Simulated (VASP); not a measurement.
Sr, 2 atoms in the cell. The structure is hexagonal, space group P6_3/mmc (No. 194). The conventional cell has a = 4.190 Å, b = 4.190 Å, c = 6.824 Å, α = 90.00°, β = 90.00°, γ = 120.00°. Within 5.5 Å of Sr (site symmetry -6m2) lie 12 Sr at 4.18 to 4.19 Å. This isn't the form of Sr at room conditions, which is fcc.

```yaml
Program: VASP 6.6.1
Task: single point
Functional: PBEsol
Potentials_or_basis: VASP PAW PBE potentials, release 64 (Sr_sv)
Cutoff: 520 eV
k_mesh: 6 × 6 × 4
Occupations: gaussian, width 0.1 eV
Spin: no spin polarisation
Dipole_correction: no
Further_INCAR_settings: ALGO = Normal; EDIFF = 1e-06; NBANDS = 17
```

Potentials or basis: VASP PAW PBE potentials, release 64 (Sr_sv).

Launch:

```console
$ cat potpaw_PBE.64/Sr_sv/POTCAR > POTCAR
$ mpirun -np 1 vasp_std > vasp.out
```

Hardware: 1 thread of Intel(R) Xeon(R) 6975P-C (Granite Rapids), with other jobs on the host.

Q: Estimate the wall time of this run.

A: It took 14 s on 1 thread of Intel(R) Xeon(R) 6975P-C (Granite Rapids), on a shared host, peak memory 0.22 GiB. Counts: scf iterations 11, k points 21.
